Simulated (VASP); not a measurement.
# Mg2Cd3S2 (P6/mmm) in VASP: single point with PBE

Aim: the single point of Mg2Cd3S2 with PBE.

Program: VASP 6.6.1. These are calculated values, not measurements. Logs are shortened: lines on timing, memory, paths and dates and some standing lists are left out, and cuts for length are marked.

### Step 1. The cell of the first run

It takes space group P6/mmm (No. 191, hexagonal). The conventional cell has a = 5.588 Å, b = 5.588 Å, c = 6.181 Å, α = 90.00°, β = 90.00°, γ = 120.00°. Within 3.7 Å of Mg (site symmetry 6/mmm) lie 6 Cd at 2.79 Å and 2 Mg at 3.09 Å. Within 4.2 Å of Mg (site symmetry 6/mmm) lie 2 Mg at 3.09 Å and 6 S at 3.23 Å and 12 Cd at 4.17 Å. Within 3.7 Å of Cd (site symmetry mmm) lie 4 Cd at 2.79 Å and 2 Mg at 2.79 Å and 4 S at 3.49 Å. S (site symmetry -6m2) has 3 S at 3.23 Å and 3 Mg at 3.23 Å and 6 Cd at 3.49 Å within 4.2 Å.

The cell was generated, and may not be a known phase.

### Step 2. Single point, PBE

Input file INCAR:

```
  PREC = Accurate
  ENCUT = 600
  EDIFF = 1E-6
  ISMEAR = 0
  SIGMA = 0.2
  LREAL = False
  LASPH = True
  NELM = 120
  ALGO = Normal
  ISIF = 2
  LWAVE = False
  LCHARG = False
  GGA = PE
  NBANDS = 35
  GGA_COMPAT = False
```

Input file KPOINTS:

```
regular mesh
0
Gamma
  4 4 3
```

Input file POSCAR:

```
Mg2Cd3S2
1.0
    5.5882212859     -0.0000000031      0.0000000000
   -2.7941106403      4.8395415971      0.0000000000
    0.0000000000      0.0000000000      6.1809920385
Mg Cd S
2 3 2
Direct
    0.0000000000      0.0000000000      0.0000000000
    0.0000000000      0.0000000000      0.5000000000
    0.5000000000      0.0000000000      0.0000000000
    0.0000000000      0.5000000000      0.0000000000
    0.5000000000      0.5000000000      0.0000000000
    0.3333333333      0.6666666667      0.5000000000
    0.6666666667      0.3333333333      0.5000000000
```

Potentials or basis: VASP PAW PBE potentials, release 64 (Mg, Cd, S).

The run is started by

```sh
$ cat potpaw_PBE.64/Mg/POTCAR potpaw_PBE.64/Cd/POTCAR potpaw_PBE.64/S/POTCAR > POTCAR
$ mpirun -np 1 vasp_std > vasp.out
```

OUTCAR:

```text
PREC = Accurate
   ENCUT = 600
   EDIFF = 1E-6
   ISMEAR = 0
   LREAL = False
   LASPH = True
   NELM = 120
   ISIF = 2
   GGA = PE

 ion  position               nearest neighbor table
   1  0.000  0.000  0.000-   5 2.79   5 2.79   3 2.79   3 2.79   4 2.79   4 2.79   2 3.09   2 3.09

   2  0.000  0.000  0.500-   1 3.09   1 3.09
   3  0.500  0.000  0.000-   4 2.79   4 2.79   1 2.79   1 2.79   5 2.79   5 2.79
   4  0.000  0.500  0.000-   3 2.79   3 2.79   5 2.79   5 2.79   1 2.79   1 2.79
   5  0.500  0.500  0.000-   1 2.79   1 2.79   4 2.79   4 2.79   3 2.79   3 2.79
   6  0.333  0.667  0.500-
   7  0.667  0.333  0.500-

  LATTYP: Found a hexagonal cell.
 ALAT       =     5.5882212859
 C/A-ratio  =     1.1060750322

  Lattice vectors:

 A1 = (   5.5882212859,  -0.0000000031,   0.0000000000)
 A2 = (  -2.7941106403,   4.8395415971,   0.0000000000)
 A3 = (   0.0000000000,   0.0000000000,   6.1809920385)

Analysis of symmetry for initial positions (statically):
=====================================================================
 Subroutine PRICEL returns:
 Original cell was already a primitive cell.

 Routine SETGRP: Setting up the symmetry group for a
 hexagonal supercell.

 Subroutine GETGRP returns: Found 24 space group operations
 (whereof 24 operations were pure point group operations)
 out of a pool of 24 trial point group operations.

The static configuration has the point symmetry D_6h.

Analysis of symmetry for dynamics (positions and initial velocities):
=====================================================================
 Subroutine PRICEL returns:
 Original cell was already a primitive cell.

 Routine SETGRP: Setting up the symmetry group for a
 hexagonal supercell.

 Subroutine GETGRP returns: Found 24 space group operations
 (whereof 24 operations were pure point group operations)
 out of a pool of 24 trial point group operations.

The dynamic configuration has the point symmetry D_6h.

 Subroutine INISYM returns: Found 24 space group operations
 (whereof 24 operations are pure point group operations),
 and found     1 'primitive' translations

----------------------------------------------------------------------------------------

                                     Primitive cell

  volume of cell :     167.1614

  direct lattice vectors                    reciprocal lattice vectors
     5.588221286 -0.000000003  0.000000000     0.178947817  0.103315570  0.000000000
    -2.794110640  4.839541597  0.000000000     0.000000000  0.206631141  0.000000000
     0.000000000  0.000000000  6.180992039     0.000000000  0.000000000  0.161786327

  length of vectors
     5.588221286  5.588221286  6.180992039     0.206631141  0.206631141  0.161786327

  position of ions in fractional coordinates (direct lattice)
     0.000000000  0.000000000  0.000000000
     0.000000000  0.000000000  0.500000000
     0.500000000  0.000000000  0.000000000
     0.000000000  0.500000000  0.000000000
     0.500000000  0.500000000  0.000000000
     0.333333333  0.666666667  0.500000000
     0.666666667  0.333333333  0.500000000

  ion indices of the primitive-cell ions
   primitive index   ion index
                 1           1
                 2           2
                 3           3
                 4           4
                 5           5
                 6           6
                 7           7

----------------------------------------------------------------------------------------

 KPOINTS: regular mesh

Automatic generation of k-mesh.
 Grid dimensions read from file:
 generate k-points for:    4    4    3

 Generating k-lattice:

  Cartesian coordinates                     Fractional coordinates (reciprocal lattice)
     0.044736954  0.025828893  0.000000000     0.250000000  0.000000000  0.000000000
     0.000000000  0.051657785  0.000000000     0.000000000  0.250000000  0.000000000
     0.000000000  0.000000000  0.053928776     0.000000000  0.000000000  0.333333333

  Length of vectors
     0.051657785  0.051657785  0.053928776

  Shift w.r.t. Gamma in fractional coordinates (k-lattice)
     0.000000000  0.000000000  0.000000000

 Subroutine IBZKPT returns following result:
 ===========================================

 Found      8 irreducible k-points:

 Following reciprocal coordinates:
            Coordinates               Weight
  0.000000  0.000000  0.000000      1.000000
  0.250000 -0.000000  0.000000      6.000000
  0.500000 -0.000000  0.000000      3.000000
  0.250000  0.250000  0.000000      6.000000
  0.000000  0.000000  0.333333      2.000000
  0.250000 -0.000000  0.333333     12.000000
  0.500000 -0.000000  0.333333      6.000000
  0.250000  0.250000  0.333333     12.000000
   k-points           NKPTS =      8   k-points in BZ     NKDIM =      8   number of bands    NBANDS=     35
   number of dos      NEDOS =    301   number of ions     NIONS =      7
   total plane-waves  NPLWV = 115200
   dimension x,y,z NGX =    48 NGY =   48 NGZ =   50
   dimension x,y,z NGXF=    96 NGYF=   96 NGZF=  100
   ions per type =               2   3   2
   NGX,Y,Z   is equivalent  to a cutoff of  14.28, 14.28, 13.45 a.u.
   NGXF,Y,Z  is equivalent  to a cutoff of  28.56, 28.56, 26.90 a.u.
 SYSTEM =  unknown system
   PREC   = accura    normal or accurate (medium, high low for compatibility)
   ISTART =      0    job   : 0-new  1-cont  2-samecut
   ICHARG =      2    charge: 1-file 2-atom 10-const
   ISPIN  =      1    spin polarized calculation?
   LNONCOLLINEAR =      F non collinear calculations
   LSORBIT =      F    spin-orbit coupling
   LASPH  =      T    aspherical Exc in radial PAW
   ENCUT  =  600.0 eV  44.10 Ry    6.64 a.u.  11.16 11.16 12.34*2*pi/ulx,y,z
   NELM   =    120;   NELMIN=  2; NELMDL= -5     # of ELM steps
   EDIFF  = 0.1E-05   stopping-criterion for ELM
   LREAL  =      F    real-space projection
   EDIFFG = 0.1E-04   stopping-criterion for IOM
   NSW    =      0    number of steps for IOM
   IBRION =     -1    ionic relax: 0-MD 1-quasi-New 2-CG
   NFREE  =      0    steps in history (QN), initial steepest desc. (CG)
   ISIF   =      2    stress and relaxation
   ISYM   =      2    0-nonsym 1-usesym 2-fastsym
   POTIM  = 0.5000    time-step for ionic-motion
   TEBEG  =    0.0;   TEEND  =   0.0 temperature during run
   PSTRESS=    0.0 pullay stress
   NELECT =      52.0000    total number of electrons
   NUPDOWN=      -1.0000    fix difference up-down
   EMIN   =  10.00;   EMAX   =-10.00  energy-range for DOS
   EFERMI =   0.00;   METHOD = LEGACY
   ISMEAR =     0;   SIGMA  =   0.20  broadening in eV -4-tet -1-fermi 0-gaus
   EFERMI_NEDOS =   21; number of points for ismear=-14 and -15
   IALGO  =     38    algorithm
   IMIX   =      4    mixing-type and parameters
     AMIX     =   0.40;   BMIX     =  1.00
     AMIX_MAG =   1.60;   BMIX_MAG =  1.00
  volume/ion in A,a.u.               =      23.88       161.15
  Fermi-wavevector in a.u.,A,eV,Ry     =   1.109253  2.096184 16.741183  1.230442
  Thomas-Fermi vector in A             =   2.245790
   LORBIT       =      0    0 simple, 1 ext, 2 COOP (PROOUT), +10 PAW based schemes
   GGA     = PE    functional components
   LHFCALC =     F    Hartree Fock is set to
   AEXX    =    0.0000 exact exchange contribution
   IVDW    =     0    specifies the selected vdW correction
   LEPSILON=     F    determine dielectric tensor
   LRPA    =     F    only Hartree local field effects (RPA)
 non-spin polarized calculation
 Gauss-broadening in eV      SIGMA  =   0.20
  energy-cutoff  :      600.00
  volume of cell :      167.16
 maximum number of plane-waves:      5592
 NGX is ok and might be reduce to    48

 number of electron      52.0000021 magnetization

 Free energy of the ion-electron system (eV)
  ---------------------------------------------------
  ext. energy  EPLUGINS =         0.00000000
  ---------------------------------------------------
  free energy    TOTEN  =       -11.81547663 eV

  energy without entropy =      -11.73486126  energy(sigma->0) =      -11.77516894

 E-fermi :   2.2744     XC(G=0):  -9.3939

 val. band max:        2.2441745316   @ k =   0.5000  -0.0000   0.3333
 cond. band min:       2.3793512198   @ k =   0.2500  -0.0000   0.3333
 fundamental gap:      0.1351766883
 Fermi energy:         2.2743908637

 k-point     1 :       0.0000    0.0000    0.0000
  band No.  band energies     occupation
      1      -9.9091      2.00000
      2      -8.5240      2.00000
      3      -7.7300      2.00000
      4      -7.3427      2.00000
      5      -7.3427      2.00000
      6      -7.0436      2.00000
[... 27 lines left out ...]
     34       6.8996      0.00000
     35       7.7012      0.00000

 k-point     2 :       0.2500   -0.0000    0.0000
  band No.  band energies     occupation
      1      -9.7524      2.00000
      2      -8.7321      2.00000
      3      -7.5290      2.00000
      4      -7.2802      2.00000
      5      -7.1047      2.00000
      6      -6.8726      2.00000
[... 27 lines left out ...]
     34       6.9553      0.00000
     35       7.7907      0.00000

 k-point     3 :       0.5000   -0.0000    0.0000
  band No.  band energies     occupation
      1      -9.4859      2.00000
      2      -9.0469      2.00000
      3      -7.3738      2.00000
      4      -7.0229      2.00000
      5      -6.7283      2.00000
      6      -6.6187      2.00000
[... 27 lines left out ...]
     34       7.5021      0.00000
     35       8.2644      0.00000

 k-point     4 :       0.2500    0.2500    0.0000
  band No.  band energies     occupation
      1      -9.4902      2.00000
      2      -9.0409      2.00000
      3      -7.1886      2.00000
      4      -7.1655      2.00000
      5      -6.8518      2.00000
      6      -6.6780      2.00000
[... 27 lines left out ...]
     34       8.1995      0.00000
     35       8.2618      0.00000

 k-point     5 :       0.0000    0.0000    0.3333
  band No.  band energies     occupation
      1      -9.8701      2.00000
      2      -8.5675      2.00000
      3      -7.7336      2.00000
      4      -7.3427      2.00000
      5      -7.3427      2.00000
      6      -7.0432      2.00000
[... 27 lines left out ...]
     34       7.3619      0.00000
     35       7.7411      0.00000

 k-point     6 :       0.2500   -0.0000    0.3333
  band No.  band energies     occupation
      1      -9.7196      2.00000
      2      -8.7558      2.00000
      3      -7.5313      2.00000
      4      -7.2802      2.00000
      5      -7.1046      2.00000
      6      -6.8753      2.00000
[... 27 lines left out ...]
     34       7.0534      0.00000
     35       7.5103      0.00000

 k-point     7 :       0.5000   -0.0000    0.3333
  band No.  band energies     occupation
      1      -9.4647      2.00000
      2      -9.0479      2.00000
      3      -7.3746      2.00000
      4      -7.0247      2.00000
      5      -6.6993      2.00000
      6      -6.6200      2.00000
[... 27 lines left out ...]
     34       7.5835      0.00000
     35       7.8869      0.00000

 k-point     8 :       0.2500    0.2500    0.3333
  band No.  band energies     occupation
      1      -9.4686      2.00000
      2      -9.0424      2.00000
      3      -7.1897      2.00000
      4      -7.1654      2.00000
      5      -6.8545      2.00000
      6      -6.6310      2.00000
[... 27 lines left out ...]
     34       7.8479      0.00000
     35       8.1264      0.00000

------------------------ aborting loop because EDIFF is reached ----------------------------------------

  FORCE on cell =-STRESS in cart. coord.  units (eV):
  Direction    XX          YY          ZZ          XY          YZ          ZX
  --------------------------------------------------------------------------------------
  -------------------------------------------------------------------------------------
  Total        0.5194865      0.5194865     -0.1490358     -0.0000000      0.0000000      0.0000000
  in kB        4.9790772      4.9790772     -1.4284504     -0.0000000      0.0000000      0.0000000
  external PRESSURE =       2.8432347 kB  Pullay stress =       0.0000000 kB

 VOLUME and BASIS-vectors are now :
 -----------------------------------------------------------------------------
  energy-cutoff  :      600.00
  volume of cell :      167.16
      direct lattice vectors                 reciprocal lattice vectors
     5.588221286 -0.000000003  0.000000000     0.178947817  0.103315570  0.000000000
    -2.794110640  4.839541597  0.000000000     0.000000000  0.206631141  0.000000000
     0.000000000  0.000000000  6.180992039     0.000000000  0.000000000  0.161786327

 POSITION                                       TOTAL-FORCE (eV/Angst)
 -----------------------------------------------------------------------------------
      0.00000      0.00000      0.00000        -0.000000      0.000000      0.000000
      0.00000      0.00000      3.09050        -0.000000      0.000000      0.000000
      2.79411     -0.00000      0.00000        -0.000000      0.000000      0.000000
     -1.39706      2.41977      0.00000        -0.000000      0.000000      0.000000
      1.39706      2.41977      0.00000        -0.000000      0.000000      0.000000
      0.00000      3.22636      3.09050         0.000000      0.000000      0.000000
      2.79411      1.61318      3.09050        -0.000000      0.000000     -0.000000
 -----------------------------------------------------------------------------------
    total drift:                               -0.000000      0.000000      0.000000

  FREE ENERGIE OF THE ION-ELECTRON SYSTEM (eV)
  ---------------------------------------------------
  free  energy   TOTEN  =       -11.8154766283 eV

  energy  without entropy=      -11.7348612585  energy(sigma->0) =      -11.77516894
```

It took 72 s on 1 thread of Intel Xeon 8481C, shared host; peak memory 0.35 GiB.

What came out:

```
Free energy            : -11.8155 eV
Pressure               : 0.3 GPa
Band gap on the k mesh : zero (bands 26 and 27 overlap by 0.46 eV)
```

Caveat: semilocal functionals underestimate gaps, and a narrow one can read as zero.

The gap in the log of VASP goes by the Fermi energy; the results here count the filled bands.